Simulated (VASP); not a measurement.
# LiBe16 (a cell with a defect) in VASP: notebook

The runs below take LiBe16 (a cell with a defect) through single point, with PBE.

Everything below comes from runs of VASP 6.6.1. Logs are shortened: lines on timing, memory, paths and dates and some standing lists are left out, and cuts for length are marked.

### 1 The cell of the first run

The cell holds a defect, 17 atoms: a = 4.580 Å, b = 3.966 Å, c = 7.177 Å, α = 90.00°, β = 90.00°, γ = 90.00°.

### 2 Single point, PBE

File INCAR:

```
ALGO     = Normal         # electronic algorithm
EDIFF    = 1E-6           # SCF threshold, eV
ENCUT    = 520            # plane-wave cutoff, eV
GGA      = PE             # functional
ISIF     = 2              # what is computed and relaxed
ISMEAR   = 0              # smearing method
LASPH    = T              # aspherical terms in the spheres
LCHARG   = F              # write CHGCAR
LREAL    = Auto         
LWAVE    = F              # write WAVECAR
NBANDS   = 32             # bands
NELM     = 80             # most SCF steps
PREC     = Accurate       # precision mode
SIGMA    = 0.1            # smearing width, eV
```

File KPOINTS:

```
k-points
0
Gamma
  4 4 3
```

File POSCAR:

```
LiBe16
1.0
   -2.2900000000     -3.9663960000      0.0000000000
    3.4350000000     -1.9831980000      0.0000000000
    0.0000000000      0.0000000000      7.1768600000
Be Li
16 1
Direct
    0.7530158207      0.4880501396      0.0233636994
    0.4989941086      0.3169294057      0.2556707251
    0.7445020601      0.3970697868      0.5170660985
    0.5453417043      0.5515212527      0.7655591721
    0.4920440349     -0.0320172227     -0.0019404029
    0.2491422222      0.8223789487      0.2510011342
    0.5217727768     -0.0965110164      0.4864216384
    0.1776928269      0.7778214188      0.7769077284
    0.2494339685      0.4807044506      0.0113095421
   -0.0016518571      0.3221977430      0.2612571515
    0.2439750494      0.5047682280      0.4904589194
   -0.0399525156      0.3766348586      0.7811352040
   -0.0056646071      0.0066110771      0.0123744925
    0.7502869863      0.8211488206      0.2462345650
   -0.0022046064     -0.0488068555      0.4949561507
    0.7542538447      0.9718775268      0.7459788821
    0.3233121708      0.1705280557      0.6917707744
```

Potentials or basis: VASP PAW PBE potentials, release 64 (Be, Li_sv).

Command:

```sh
> cat potpaw_PBE.64/Be/POTCAR potpaw_PBE.64/Li_sv/POTCAR > POTCAR
> mpirun -np 1 vasp_std > vasp.out
```

OUTCAR:

```text
EDIFF = 1E-6
   ENCUT = 520
   GGA = PE
   ISIF = 2
   ISMEAR = 0
   LASPH = T
   LREAL = Auto
   NELM = 80
   PREC = Accurate

 ion  position               nearest neighbor table
   1  0.753  0.488  0.023-  12 2.03  14 2.07   4 2.10   2 2.14  10 2.15  13 2.21   5 2.26   9 2.28
                             9 2.31  13 2.34
   2  0.499  0.317  0.256-   1 2.14  11 2.18   9 2.19   3 2.21   6 2.27  14 2.28  10 2.29  10 2.29
                            14 2.31   6 2.31   5 2.31   7 2.33
   3  0.745  0.397  0.517-   4 2.09  15 2.12  12 2.14  10 2.19   2 2.21   7 2.22   7 2.26  11 2.33
                            11 2.34  16 2.35  17 2.47
   4  0.545  0.552  0.766-  17 1.90   8 1.91  16 1.93  12 2.03   3 2.09   1 2.10   9 2.24   5 2.36
[... 17 lines left out ...]
  13  0.994  0.007  0.012-   8 2.09  14 2.15  10 2.18   6 2.20   1 2.21  16 2.21   9 2.21  12 2.22
                             5 2.29   5 2.31   1 2.34
  14  0.750  0.821  0.246-   7 2.04   1 2.07  13 2.15  15 2.18   5 2.22   2 2.28  10 2.28   6 2.29
                            10 2.29   6 2.30   2 2.31
  15  0.998  0.951  0.495-  11 2.10  16 2.12   3 2.12   6 2.16  14 2.18   7 2.19  17 2.23  10 2.23
                             8 2.29
  16  0.754  0.972  0.746-  12 1.88   4 1.93   8 2.10  15 2.12  17 2.16   7 2.16   5 2.17  13 2.21
                             3 2.35
  17  0.323  0.171  0.692-   8 1.80   4 1.90  12 1.96  11 1.99   7 2.03  16 2.16  15 2.23   5 2.46
                             3 2.47

  LATTYP: Found a simple orthorhombic cell.
 ALAT       =     3.9663962620
 B/A-ratio  =     1.1547004875
 C/A-ratio  =     1.8094157835

  Lattice vectors:

 A1 = (  -3.4350000000,   1.9831980000,   0.0000000000)
 A2 = (  -2.2900000000,  -3.9663960000,   0.0000000000)
 A3 = (   0.0000000000,   0.0000000000,   7.1768600000)

Analysis of symmetry for initial positions (statically):
=====================================================================
 Subroutine PRICEL returns:
 Original cell was already a primitive cell.

 Routine SETGRP: Setting up the symmetry group for a
 simple orthorhombic supercell.

 Subroutine GETGRP returns: Found  1 space group operations
 (whereof  1 operations were pure point group operations)
 out of a pool of  8 trial point group operations.

The static configuration has the point symmetry C_1 .

Analysis of symmetry for dynamics (positions and initial velocities):
=====================================================================
 Subroutine PRICEL returns:
 Original cell was already a primitive cell.

 Routine SETGRP: Setting up the symmetry group for a
 simple orthorhombic supercell.

 Subroutine GETGRP returns: Found  1 space group operations
 (whereof  1 operations were pure point group operations)
[... 142 lines left out ...]
   PSTRESS=    0.0 pullay stress
   NELECT =      35.0000    total number of electrons
   NUPDOWN=      -1.0000    fix difference up-down
   EMIN   =  10.00;   EMAX   =-10.00  energy-range for DOS
   EFERMI =   0.00;   METHOD = LEGACY
   ISMEAR =     0;   SIGMA  =   0.10  broadening in eV -4-tet -1-fermi 0-gaus
   EFERMI_NEDOS =   21; number of points for ismear=-14 and -15
   IALGO  =     38    algorithm
   IMIX   =      4    mixing-type and parameters
     AMIX     =   0.40;   BMIX     =  1.00
     AMIX_MAG =   1.60;   BMIX_MAG =  1.00
  volume/ion in A,a.u.               =       7.67        51.75
  Fermi-wavevector in a.u.,A,eV,Ry     =   1.056085  1.995711 15.174786  1.115315
  Thomas-Fermi vector in A             =   2.191307
   LORBIT       =      0    0 simple, 1 ext, 2 COOP (PROOUT), +10 PAW based schemes
   GGA     = PE    functional components
   LHFCALC =     F    Hartree Fock is set to
   AEXX    =    0.0000 exact exchange contribution
   IVDW    =     0    specifies the selected vdW correction
   LEPSILON=     F    determine dielectric tensor
   LRPA    =     F    only Hartree local field effects (RPA)
 non-spin polarized calculation
 Gauss-broadening in eV      SIGMA  =   0.10
  energy-cutoff  :      520.00
  volume of cell :      130.38
 maximum number of plane-waves:      3529
 NGX is ok and might be reduce to    36

 number of electron      34.9999999 magnetization

 Free energy of the ion-electron system (eV)
  ---------------------------------------------------
  ext. energy  EPLUGINS =         0.00000000
  ---------------------------------------------------
  free energy    TOTEN  =       -56.93793754 eV

  energy without entropy =      -56.92811643  energy(sigma->0) =      -56.93302698

 E-fermi :   7.2604     XC(G=0): -10.6549

 val. band max:        7.2196990131   @ k =   0.2500   0.2500   0.0000
 cond. band min:       7.2751825982   @ k =   0.5000   0.2500   0.0000
 fundamental gap:      0.0554835852
 Fermi energy:         7.2603666371

 k-point     1 :       0.0000    0.0000    0.0000
  band No.  band energies     occupation
      1     -39.1209      2.00000
      2      -4.0624      2.00000
      3      -2.1251      2.00000
      4      -1.8323      2.00000
      5       0.9887      2.00000
      6       1.1241      2.00000
[... 757 lines left out ...]
     28      13.0594      0.00000
     29      13.4482      0.00000

 [... further k-points ...]

 [bands above 29 left out]

------------------------ aborting loop because EDIFF is reached ----------------------------------------

  FORCE on cell =-STRESS in cart. coord.  units (eV):
  Direction    XX          YY          ZZ          XY          YZ          ZX
  --------------------------------------------------------------------------------------
  -------------------------------------------------------------------------------------
  Total       11.2750963     12.5425911      6.6093972     -4.3380592      0.5916492      2.9007304
  in kB      138.5590252    154.1351975     81.2225106    -53.3101658      7.2707433     35.6469131
  external PRESSURE =     124.6389111 kB  Pullay stress =       0.0000000 kB

 VOLUME and BASIS-vectors are now :
 -----------------------------------------------------------------------------
  energy-cutoff  :      520.00
  volume of cell :      130.38
      direct lattice vectors                 reciprocal lattice vectors
    -2.290000000 -3.966396000  0.000000000    -0.109170306 -0.189088533  0.000000000
     3.435000000 -1.983198000  0.000000000     0.218340611 -0.126059022  0.000000000
     0.000000000  0.000000000  7.176860000     0.000000000  0.000000000  0.139336702

 POSITION                                       TOTAL-FORCE (eV/Angst)
 -----------------------------------------------------------------------------------
     -0.04795     -3.95466      0.16768        -0.058179      0.090130      0.007820
     -0.05404     -2.60774      1.83491        -0.059245      0.118380      0.070371
     -0.34097     -3.74046      3.71091         0.284632     -0.064525     -0.006575
      0.64564     -3.25682      5.49431         0.275039     -0.292496      0.066290
      2.19824     -3.87134      7.16293        -0.143616      0.019910     -0.024144
      2.25434     -2.61914      1.80140        -0.138211      0.120494     -0.146944
[... 9 lines left out ...]
      1.61116     -4.91909      5.35379        -0.147157     -0.134601     -0.136997
     -0.15462     -1.62058      4.96474        -0.135407     -0.530686      0.654928
 -----------------------------------------------------------------------------------
    total drift:                               -0.000994     -0.004730     -0.001361

  FREE ENERGIE OF THE ION-ELECTRON SYSTEM (eV)
  ---------------------------------------------------
  free  energy   TOTEN  =       -56.9379375421 eV

  energy  without entropy=      -56.9281164258  energy(sigma->0) =      -56.93302698
```

OSZICAR:

```text
N       E                     dE             d eps       ncg     rms          rms(c)
DAV:   1     0.688765048611E+02    0.68877E+02   -0.13767E+04  1664   0.970E+02
DAV:   2    -0.483168632949E+02   -0.11719E+03   -0.10962E+03  2016   0.200E+02
DAV:   3    -0.578074474058E+02   -0.94906E+01   -0.92716E+01  2864   0.424E+01
DAV:   4    -0.582644421730E+02   -0.45699E+00   -0.45140E+00  2312   0.752E+00
DAV:   5    -0.582717053586E+02   -0.72632E-02   -0.72616E-02  2344   0.111E+00    0.464E+00
DAV:   6    -0.571136810649E+02    0.11580E+01   -0.14078E+00  2040   0.652E+00    0.250E+00
DAV:   7    -0.569755170635E+02    0.13816E+00   -0.43564E-01  2128   0.297E+00    0.139E+00
DAV:   8    -0.569379677276E+02    0.37549E-01   -0.65772E-02  2496   0.141E+00    0.463E-01
DAV:   9    -0.569378090585E+02    0.15867E-03   -0.76373E-03  2264   0.517E-01    0.123E-01
DAV:  10    -0.569379105145E+02   -0.10146E-03   -0.90736E-04  2408   0.190E-01    0.227E-02
DAV:  11    -0.569379323254E+02   -0.21811E-04   -0.86049E-05  2304   0.622E-02    0.581E-03
DAV:  12    -0.569379365430E+02   -0.42177E-05   -0.10476E-05  2264   0.204E-02    0.189E-03
DAV:  13    -0.569379375421E+02   -0.99909E-06   -0.10310E-06  1656   0.692E-03
   1 F= -.56937938E+02 E0= -.56933027E+02  d E =-.982112E-02
```

stdout:

```text
POSCAR found type information on POSCAR BeLi
 POSCAR found :  2 types and      17 ions
 scaLAPACK will be used
 LDA part: xc-table for (Slater+PW92), standard interpolation
 POSCAR, INCAR and KPOINTS ok, starting setup
 FFT: planning ... GRIDC
 FFT: planning ... GRID_SOFT
 FFT: planning ... GRID
 WAVECAR not read
 entering main loop
```

It took 91 s on 1 thread of Intel Xeon 6975P-C (Granite Rapids), shared host; peak memory 0.26 GiB.

What came out:

- Free energy: -56.9379 eV
- Largest force: 0.854 eV/Å
- Band gap on the k mesh: zero (an odd number of electrons rules out a gap without spin polarisation)

Forces in eV/Å, atoms in the order of the input:
```
Be  -0.058  0.090  0.008
Be  -0.059  0.118  0.070
Be   0.285 -0.065 -0.007
Be   0.275 -0.292  0.066
Be  -0.144  0.020 -0.024
Be  -0.138  0.120 -0.147
Be   0.121  0.104 -0.035
Be  -0.009  0.457 -0.304
Be  -0.001  0.021 -0.009
Be   0.014  0.086 -0.117
Be  -0.059  0.219  0.095
Be  -0.169  0.188 -0.022
Be  -0.010  0.018 -0.079
Be  -0.004  0.015  0.115
Be   0.240 -0.435 -0.131
Be  -0.147 -0.135 -0.137
Li  -0.135 -0.531  0.655
```

Caveat: the k points lie up to 0.40 Å⁻¹ apart, too coarse for converged energies and pressures of a metal; the cutoff is under 1.25 times the usual one of these potentials, so pressure, stress and relaxed cells hold a basis-set (Pulay) error.

### 3 Single point, PBE

File INCAR:

```
ALGO = Normal ; EDIFF = 1E-6
ENCUT = 520 ; GGA = PE
ISIF = 2 ; ISMEAR = 0
LASPH = T ; LCHARG = F
LREAL = Auto ; LWAVE = F
NBANDS = 32 ; NELM = 100
PREC = Accurate ; SIGMA = 0.1
```

KPOINTS is that of step 2.

File POSCAR:

```
LiBe16
1.0
   -2.2900000000     -3.9663960000      0.0000000000
    3.4350000000     -1.9831980000      0.0000000000
    0.0000000000      0.0000000000      7.1768600000
Be Li
16 1
Direct
    0.7467271197      0.4665371482      0.0182613288
    0.4915963646      0.3029955385      0.2552588458
    0.7372580437      0.4140704280      0.5098476214
    0.5503384521      0.5853534368      0.7606281856
    0.4919714980     -0.0495511702      0.0033039519
    0.2450002704      0.8098540376      0.2527690383
    0.5076559623     -0.0868811780      0.4942877526
    0.1704448048      0.7775655321      0.7688572718
    0.2472602633      0.4795496369      0.0091733711
   -0.0056402395      0.3151472639      0.2587758435
    0.2369138686      0.4889344277      0.4958314639
   -0.0403335375      0.3771977290      0.7687793826
    0.0012258844      0.0019910554      0.0133777167
    0.7481261718      0.8089536924      0.2513199366
    0.0088362189     -0.0228489254      0.5009479076
    0.7651429026      0.9766393732      0.7527969056
    0.3528523401      0.1825586198      0.7270466471
```

Potentials or basis: VASP PAW PBE potentials, release 64 (Be, Li_sv).

Command:

```sh
> cat potpaw_PBE.64/Be/POTCAR potpaw_PBE.64/Li_sv/POTCAR > POTCAR
> mpirun -np 1 vasp_std > vasp.out
```

Wall time 93 s (1 thread of Intel Xeon 6975P-C (Granite Rapids), shared host); peak memory 0.26 GiB.

The run converged. Its results:

| Item | Value |
| --- | --- |
| Free energy | -57.3589 eV |
| Largest force | 0.506 eV/Å |
| Band gap on the k mesh | zero (an odd number of electrons rules out a gap without spin polarisation) |

Forces in eV/Å, atoms in the order of the input:
```
Be  -0.048  0.097 -0.077
Be  -0.076  0.100  0.038
Be   0.177 -0.039 -0.048
Be   0.153 -0.072 -0.008
Be  -0.132  0.017  0.086
Be  -0.083  0.069  0.004
Be   0.136  0.083  0.027
Be   0.060  0.131 -0.225
Be   0.011  0.036  0.003
Be   0.007  0.049 -0.067
Be  -0.027  0.043  0.100
Be  -0.079  0.041 -0.111
Be  -0.031  0.016 -0.110
Be  -0.014  0.047  0.161
Be   0.114 -0.225 -0.057
Be  -0.101 -0.101 -0.124
Li  -0.065 -0.291  0.409
```

Levels at points of the mesh, in eV from the Fermi level:
| k point | band 15 | band 16 | band 17 | band 18 | band 19 | band 20 |
| --- | --- | --- | --- | --- | --- | --- |
| (0.00, 0.00, 0.00) | -3.18 | -1.35 | -0.06 | 0.31 | 0.48 | 0.73 |
| (0.50, 0.00, 0.00) | -2.27 | -1.64 | -1.34 | -0.23 | 0.07 | 0.19 |
| (0.00, 0.50, 0.00) | -3.15 | -2.67 | -2.29 | -0.44 | 0.67 | 1.15 |
| (0.50, 0.50, 0.00) | -1.13 | -0.79 | -0.04 | 0.16 | 0.52 | 0.58 |

Caveat: the k points lie up to 0.40 Å⁻¹ apart, too coarse for converged energies and pressures of a metal; the cutoff is under 1.25 times the usual one of these potentials, so pressure, stress and relaxed cells hold a basis-set (Pulay) error.

### 4 Single point, PBE

File INCAR:

```
PREC = Accurate
ENCUT = 520
EDIFF = 1E-7
ISMEAR = 0
SIGMA = 0.1
LREAL = Auto
LASPH = True
NELM = 60
ALGO = Normal
ISIF = 2
LWAVE = False
LCHARG = False
GGA = PE
NBANDS = 32
```

File KPOINTS:

```
Automatic mesh
0
Gamma
  4 4 3
```

File POSCAR:

```
LiBe16
1.0
   -2.2900000000     -3.9663960000      0.0000000000
    3.4350000000     -1.9831980000      0.0000000000
    0.0000000000      0.0000000000      7.1768600000
Be Li
16 1
Direct
    0.7501645820      0.5002587752      0.0177030066
    0.5020983952      0.3467913610      0.2613049439
    0.7420267911      0.4210239743      0.5354910086
    0.4931986330      0.3488188849      0.7764278528
    0.5033547477      0.0070702685      0.0013011261
    0.2563831458      0.8629485892      0.2507659338
    0.5591419473     -0.0093542768      0.4759984171
    0.2503730079      0.8287526021      0.7739256444
    0.2491375635      0.5098975314      0.0221970332
   -0.0011207619      0.3667346304      0.2768524118
    0.3246969598      0.5902180606      0.5133435792
   -0.0082443639      0.3745049219      0.7906297462
    0.0010013178      0.0066198014      0.0032221612
    0.7449178153      0.8478537983      0.2265369535
   -0.0409101032     -0.1928684531      0.4661789418
    0.7508845008      0.8649235828      0.7350325909
    0.1728617439      0.1680749326      0.5556638976
```

Command:

```sh
> cat potpaw_PBE.64/Be/POTCAR potpaw_PBE.64/Li_sv/POTCAR > POTCAR
> mpirun -np 1 vasp_std > vasp.out
```

It took 1.8 min on 1 thread of Intel Xeon 6975P-C (Granite Rapids), shared host; peak memory 0.25 GiB.

The run converged. Its results:

| Property | Result |
| --- | --- |
| Free energy | -57.2570 eV |
| Largest force | 0.372 eV/Å |
| Band gap on the k mesh | zero (an odd number of electrons rules out a gap without spin polarisation) |

Forces on the atoms (eV/Å):
```
Be   0.017  0.022 -0.050
Be   0.006  0.014 -0.018
Be  -0.045  0.065  0.028
Be  -0.059  0.130 -0.062
Be   0.025 -0.033  0.074
Be   0.028 -0.013  0.067
Be   0.044 -0.079  0.077
Be   0.089 -0.151 -0.004
Be   0.042 -0.044  0.021
Be   0.032  0.011  0.009
Be  -0.039 -0.182  0.096
Be  -0.007 -0.095 -0.033
Be   0.039 -0.036  0.027
Be   0.005  0.027  0.013
Be  -0.269  0.182 -0.004
Be  -0.026 -0.002  0.060
Li   0.118  0.184 -0.302
```

Levels at points of the mesh, in eV from the Fermi level:
| k point | band 13 | band 14 | band 15 | band 16 | band 17 | band 18 | band 19 | band 20 | band 21 | band 22 |
| --- | --- | --- | --- | --- | --- | --- | --- | --- | --- | --- |
| (0.00, 0.00, 0.00) | -3.46 | -3.41 | -3.10 | -0.76 | -0.44 | 0.32 | 0.68 | 0.84 | 1.60 | 1.74 |
| (0.50, 0.00, 0.00) | -2.13 | -2.09 | -2.08 | -1.59 | -0.88 | -0.29 | -0.16 | 0.42 | 0.65 | 0.84 |
| (0.00, 0.50, 0.00) | -3.54 | -3.51 | -3.01 | -2.56 | -2.03 | -0.22 | 0.47 | 1.26 | 1.40 | 1.54 |
| (0.50, 0.50, 0.00) | -4.90 | -1.21 | -0.94 | -0.88 | -0.06 | 0.45 | 0.84 | 1.01 | 1.80 | 2.95 |

Caveat: the k points lie up to 0.40 Å⁻¹ apart, too coarse for converged energies and pressures of a metal; the cutoff is under 1.25 times the usual one of these potentials, so pressure, stress and relaxed cells hold a basis-set (Pulay) error.

(Part 1 of 2 ends here.)

The gap in the log of VASP goes by the Fermi energy; the results here count the filled bands.